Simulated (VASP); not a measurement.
# Sb5S2 (P-62m) in VASP: single point with PBE

Aim: the single point of Sb5S2 with PBE.

All numbers are computed with VASP 6.6.1; they aren't measurements. Logs are shortened: lines on timing, memory, paths and dates and some standing lists are left out, and cuts for length are marked.

## Step 1: The cell of the first run

It takes space group P-62m (No. 189, hexagonal). Conventional cell: a = 7.661 Å, b = 7.661 Å, c = 6.588 Å, α = 90.00°, β = 90.00°, γ = 120.00°. Sb (site symmetry m2m) has 4 Sb at 2.87 to 3.47 Å and 2 S at 3.03 Å within 3.8 Å. Sb (site symmetry -6) has 3 Sb at 2.87 Å within 3.8 Å. Within 2.7 Å of S (site symmetry 3m) lie 1 S at 2.02 Å.

The cell was generated, and may not be a known phase.

## Step 2: Single point, PBE

The input, INCAR:

```
SYSTEM = Sb5S2
ALGO = Normal ; EDIFF = 1E-6
ENCUT = 500 ; GGA = PE
GGA_COMPAT = .False. ; ISIF = 2
ISMEAR = 0 ; LASPH = .True.
LCHARG = .False. ; LREAL = .False.
LWAVE = .False. ; NBANDS = 28
NELM = 120 ; PREC = Accurate
SIGMA = 0.2
```

The input, KPOINTS:

```
k-points
0
Gamma
  3 3 3
  0 0 0
```

The input, POSCAR:

```
Sb5S2
1.0
    7.6606849166      0.0000000000      0.0000000000
   -3.8303424583      6.6343477482      0.0000000000
    0.0000000000      0.0000000000      6.5878596844
Sb S
5 2
Direct
    0.7388196390      0.0000000000      0.0000000000
    0.0000000000      0.7388196390      0.0000000000
    0.2611803610      0.2611803610      0.0000000000
    0.3333333333      0.6666666667      0.0000000000
    0.6666666667      0.3333333333      0.0000000000
    0.0000000000      0.0000000000      0.3464075360
    0.0000000000      0.0000000000      0.6535924640
```

Potentials or basis: VASP PAW PBE potentials, release 64 (Sb, S).

The run is started by

```
cat potpaw_PBE.64/Sb/POTCAR potpaw_PBE.64/S/POTCAR > POTCAR
mpirun -np 1 vasp_std > vasp.out
```

OUTCAR:

```text
SYSTEM = Sb5S2
   EDIFF = 1E-6
   ENCUT = 500
   GGA = PE
   ISIF = 2
   ISMEAR = 0
   LASPH = .True.
   LREAL = .False.
   NELM = 120
   PREC = Accurate

 ion  position               nearest neighbor table
   1  0.739  0.000  0.000-   5 2.87   4 2.87   6 3.03   7 3.03   3 3.47   2 3.47
   2  0.000  0.739  0.000-   4 2.87   5 2.87   6 3.03   7 3.03   1 3.47   3 3.47
   3  0.261  0.261  0.000-   5 2.87   4 2.87   6 3.03   7 3.03   1 3.47   2 3.47
   4  0.333  0.667  0.000-   2 2.87   1 2.87   3 2.87
   5  0.667  0.333  0.000-   1 2.87   2 2.87   3 2.87
   6  0.000  0.000  0.346-   7 2.02   1 3.03   3 3.03   2 3.03
   7  0.000  0.000  0.654-   6 2.02   1 3.03   3 3.03   2 3.03

  LATTYP: Found a hexagonal cell.
 ALAT       =     7.6606849166
 C/A-ratio  =     0.8599570086

  Lattice vectors:

 A1 = (   7.6606849166,   0.0000000000,   0.0000000000)
 A2 = (  -3.8303424583,   6.6343477482,   0.0000000000)
 A3 = (   0.0000000000,   0.0000000000,   6.5878596844)

Analysis of symmetry for initial positions (statically):
=====================================================================
 Subroutine PRICEL returns:
 Original cell was already a primitive cell.

 Routine SETGRP: Setting up the symmetry group for a
 hexagonal supercell.

 Subroutine GETGRP returns: Found 12 space group operations
 (whereof 12 operations were pure point group operations)
 out of a pool of 24 trial point group operations.

The static configuration has the point symmetry D_3h.

Analysis of symmetry for dynamics (positions and initial velocities):
=====================================================================
 Subroutine PRICEL returns:
 Original cell was already a primitive cell.

 Routine SETGRP: Setting up the symmetry group for a
 hexagonal supercell.

 Subroutine GETGRP returns: Found 12 space group operations
 (whereof 12 operations were pure point group operations)
 out of a pool of 24 trial point group operations.

The dynamic configuration has the point symmetry D_3h.

 Subroutine INISYM returns: Found 12 space group operations
 (whereof 12 operations are pure point group operations),
 and found     1 'primitive' translations

----------------------------------------------------------------------------------------

                                     Primitive cell

  volume of cell :     334.8191

  direct lattice vectors                    reciprocal lattice vectors
     7.660684917  0.000000000  0.000000000     0.130536631  0.075365359  0.000000000
    -3.830342458  6.634347748  0.000000000     0.000000000  0.150730718  0.000000000
     0.000000000  0.000000000  6.587859684     0.000000000  0.000000000  0.151794368

  length of vectors
     7.660684917  7.660684917  6.587859684     0.150730718  0.150730718  0.151794368

  position of ions in fractional coordinates (direct lattice)
     0.738819639  0.000000000  0.000000000
     0.000000000  0.738819639  0.000000000
     0.261180361  0.261180361  0.000000000
     0.333333333  0.666666667  0.000000000
     0.666666667  0.333333333  0.000000000
     0.000000000  0.000000000  0.346407536
     0.000000000  0.000000000  0.653592464

  ion indices of the primitive-cell ions
   primitive index   ion index
                 1           1
                 2           2
                 3           3
                 4           4
                 5           5
                 6           6
                 7           7

----------------------------------------------------------------------------------------

 KPOINTS: k-points

Automatic generation of k-mesh.
 Grid dimensions read from file:
 generate k-points for:    3    3    3

 Generating k-lattice:

  Cartesian coordinates                     Fractional coordinates (reciprocal lattice)
     0.043512210  0.025121786  0.000000000     0.333333333  0.000000000  0.000000000
     0.000000000  0.050243573  0.000000000     0.000000000  0.333333333  0.000000000
     0.000000000  0.000000000  0.050598123     0.000000000  0.000000000  0.333333333

  Length of vectors
     0.050243573  0.050243573  0.050598123

  Shift w.r.t. Gamma in fractional coordinates (k-lattice)
     0.000000000  0.000000000  0.000000000

 Subroutine IBZKPT returns following result:
 ===========================================

 Found      6 irreducible k-points:

 Following reciprocal coordinates:
            Coordinates               Weight
  0.000000  0.000000  0.000000      1.000000
  0.333333  0.000000  0.000000      6.000000
  0.333333  0.333333  0.000000      2.000000
  0.000000  0.000000  0.333333      2.000000
  0.333333  0.000000  0.333333     12.000000
  0.333333  0.333333  0.333333      4.000000
   k-points           NKPTS =      6   k-points in BZ     NKDIM =      6   number of bands    NBANDS=     28
   number of dos      NEDOS =    301   number of ions     NIONS =      7
   total plane-waves  NPLWV = 150528
   dimension x,y,z NGX =    56 NGY =   56 NGZ =   48
   dimension x,y,z NGXF=   112 NGYF=  112 NGZF=   96
   ions per type =               5   2
   NGX,Y,Z   is equivalent  to a cutoff of  12.15, 12.15, 12.11 a.u.
   NGXF,Y,Z  is equivalent  to a cutoff of  24.31, 24.31, 24.23 a.u.
 SYSTEM =  Sb5S2
   PREC   = accura    normal or accurate (medium, high low for compatibility)
   ISTART =      0    job   : 0-new  1-cont  2-samecut
   ICHARG =      2    charge: 1-file 2-atom 10-const
   ISPIN  =      1    spin polarized calculation?
   LNONCOLLINEAR =      F non collinear calculations
   LSORBIT =      F    spin-orbit coupling
   LASPH  =      T    aspherical Exc in radial PAW
   ENCUT  =  500.0 eV  36.75 Ry    6.06 a.u.  13.97 13.97 12.01*2*pi/ulx,y,z
   NELM   =    120;   NELMIN=  2; NELMDL= -5     # of ELM steps
   EDIFF  = 0.1E-05   stopping-criterion for ELM
   LREAL  =      F    real-space projection
[... 7 lines left out ...]
   TEBEG  =    0.0;   TEEND  =   0.0 temperature during run
   PSTRESS=    0.0 pullay stress
   NELECT =      37.0000    total number of electrons
   NUPDOWN=      -1.0000    fix difference up-down
   EMIN   =  10.00;   EMAX   =-10.00  energy-range for DOS
   EFERMI =   0.00;   METHOD = LEGACY
   ISMEAR =     0;   SIGMA  =   0.20  broadening in eV -4-tet -1-fermi 0-gaus
   EFERMI_NEDOS =   21; number of points for ismear=-14 and -15
   IALGO  =     38    algorithm
   IMIX   =      4    mixing-type and parameters
     AMIX     =   0.40;   BMIX     =  1.00
     AMIX_MAG =   1.60;   BMIX_MAG =  1.00
  volume/ion in A,a.u.               =      47.83       322.78
  Fermi-wavevector in a.u.,A,eV,Ry     =   0.785607  1.484582  8.397221  0.617178
  Thomas-Fermi vector in A             =   1.889977
   LORBIT       =      0    0 simple, 1 ext, 2 COOP (PROOUT), +10 PAW based schemes
   GGA     = PE    functional components
   LHFCALC =     F    Hartree Fock is set to
   AEXX    =    0.0000 exact exchange contribution
   IVDW    =     0    specifies the selected vdW correction
   LEPSILON=     F    determine dielectric tensor
   LRPA    =     F    only Hartree local field effects (RPA)
 non-spin polarized calculation
 Gauss-broadening in eV      SIGMA  =   0.20
  energy-cutoff  :      500.00
  volume of cell :      334.82
 maximum number of plane-waves:      8526
 NGX is ok and might be reduce to    56

 number of electron      36.9999996 magnetization

 Free energy of the ion-electron system (eV)
  ---------------------------------------------------
  ext. energy  EPLUGINS =         0.00000000
  ---------------------------------------------------
  free energy    TOTEN  =       -26.05263240 eV

  energy without entropy =      -25.95367618  energy(sigma->0) =      -26.00315429

 E-fermi :   1.7065     XC(G=0):  -6.6736

 val. band max:        1.6793362373   @ k =   0.3333   0.3333   0.3333
 cond. band min:       1.8299881350   @ k =   0.3333   0.0000   0.3333
 fundamental gap:      0.1506518976
 Fermi energy:         1.7064538472

 k-point     1 :       0.0000    0.0000    0.0000
  band No.  band energies     occupation
      1     -13.3753      2.00000
      2      -9.4981      2.00000
      3      -9.2573      2.00000
      4      -7.4266      2.00000
      5      -7.4266      2.00000
      6      -7.2181      2.00000
[... 20 lines left out ...]
     27       5.5260      0.00000
     28       5.6815      0.00000

 k-point     2 :       0.3333    0.0000    0.0000
  band No.  band energies     occupation
      1     -13.3736      2.00000
      2      -9.2566      2.00000
      3      -9.1961      2.00000
      4      -8.3258      2.00000
      5      -7.8639      2.00000
      6      -6.5529      2.00000
[... 20 lines left out ...]
     27       5.0256      0.00000
     28       5.4352      0.00000

 k-point     3 :       0.3333    0.3333    0.0000
  band No.  band energies     occupation
      1     -13.3728      2.00000
      2      -9.2562      2.00000
      3      -8.6869      2.00000
      4      -8.6869      2.00000
      5      -8.4246      2.00000
      6      -5.7025      2.00000
[... 20 lines left out ...]
     27       5.8731      0.00000
     28       6.1380      0.00000

 k-point     4 :       0.0000    0.0000    0.3333
  band No.  band energies     occupation
      1     -13.3262      2.00000
      2     -10.1520      2.00000
      3      -8.7278      2.00000
      4      -7.4146      2.00000
      5      -7.4146      2.00000
      6      -7.2158      2.00000
[... 20 lines left out ...]
     27       5.7947      0.00000
     28       5.8144      0.00000

 k-point     5 :       0.3333    0.0000    0.3333
  band No.  band energies     occupation
      1     -13.3257      2.00000
      2     -10.0024      2.00000
      3      -8.8512      2.00000
      4      -8.1675      2.00000
      5      -7.4596      2.00000
      6      -6.4615      2.00000
[... 20 lines left out ...]
     27       5.9097      0.00000
     28       6.1375      0.00000

 k-point     6 :       0.3333    0.3333    0.3333
  band No.  band energies     occupation
      1     -13.3254      2.00000
      2      -9.9139      2.00000
      3      -8.6819      2.00000
      4      -8.6819      2.00000
      5      -7.4835      2.00000
      6      -5.6827      2.00000
[... 20 lines left out ...]
     27       6.0191      0.00000
     28       6.3851      0.00000

------------------------ aborting loop because EDIFF is reached ----------------------------------------

  FORCE on cell =-STRESS in cart. coord.  units (eV):
  Direction    XX          YY          ZZ          XY          YZ          ZX
  --------------------------------------------------------------------------------------
  -------------------------------------------------------------------------------------
  Total       -0.2196977     -0.2196977     -0.8907225      0.0000000      0.0000000      0.0000000
  in kB       -1.0512980     -1.0512980     -4.2622885      0.0000000      0.0000000      0.0000000
  external PRESSURE =      -2.1216282 kB  Pullay stress =       0.0000000 kB

 VOLUME and BASIS-vectors are now :
 -----------------------------------------------------------------------------
  energy-cutoff  :      500.00
  volume of cell :      334.82
      direct lattice vectors                 reciprocal lattice vectors
     7.660684917  0.000000000  0.000000000     0.130536631  0.075365359  0.000000000
    -3.830342458  6.634347748  0.000000000     0.000000000  0.150730718  0.000000000
     0.000000000  0.000000000  6.587859684     0.000000000  0.000000000  0.151794368

 POSITION                                       TOTAL-FORCE (eV/Angst)
 -----------------------------------------------------------------------------------
      5.65986      0.00000      0.00000        -0.012117     -0.000000      0.000000
     -2.82993      4.90159      0.00000         0.006059     -0.010494      0.000000
      1.00041      1.73276      0.00000         0.006059      0.010494      0.000000
     -0.00000      4.42290      0.00000         0.000000     -0.000000      0.000000
      3.83034      2.21145      0.00000         0.000000     -0.000000      0.000000
      0.00000      0.00000      2.28208         0.000000     -0.000000      0.117313
      0.00000      0.00000      4.30578         0.000000     -0.000000     -0.117313
 -----------------------------------------------------------------------------------
    total drift:                               -0.000000     -0.000000      0.000000

  FREE ENERGIE OF THE ION-ELECTRON SYSTEM (eV)
  ---------------------------------------------------
  free  energy   TOTEN  =       -26.0526324023 eV

  energy  without entropy=      -25.9536761760  energy(sigma->0) =      -26.00315429
```

It took 2.3 min on 1 thread of Intel Xeon 8481C, shared host; peak memory 0.38 GiB.

Results:

* Free energy: -26.0526 eV
* Pressure: -0.2 GPa
* Largest force: 0.117 eV/Å
* Band gap on the k mesh: zero (an odd number of electrons rules out a gap without spin polarisation)

Forces on the atoms (eV/Å):
```
Sb  -0.012  0.000  0.000
Sb   0.006 -0.010  0.000
Sb   0.006  0.010  0.000
Sb   0.000  0.000  0.000
Sb   0.000  0.000  0.000
S    0.000  0.000  0.117
S    0.000  0.000 -0.117
```

Stress tensor (GPa, compression positive):
```
-0.11  0.00  0.00
 0.00 -0.11  0.00
 0.00  0.00 -0.43
```

Caveat: spin-orbit coupling is left out, which moves the levels of the heavy elements; an odd number of electrons without spin polarisation forces a metal; a magnetic or distorted state may lie lower.

The gap in the log of VASP goes by the Fermi energy; the results here count the filled bands.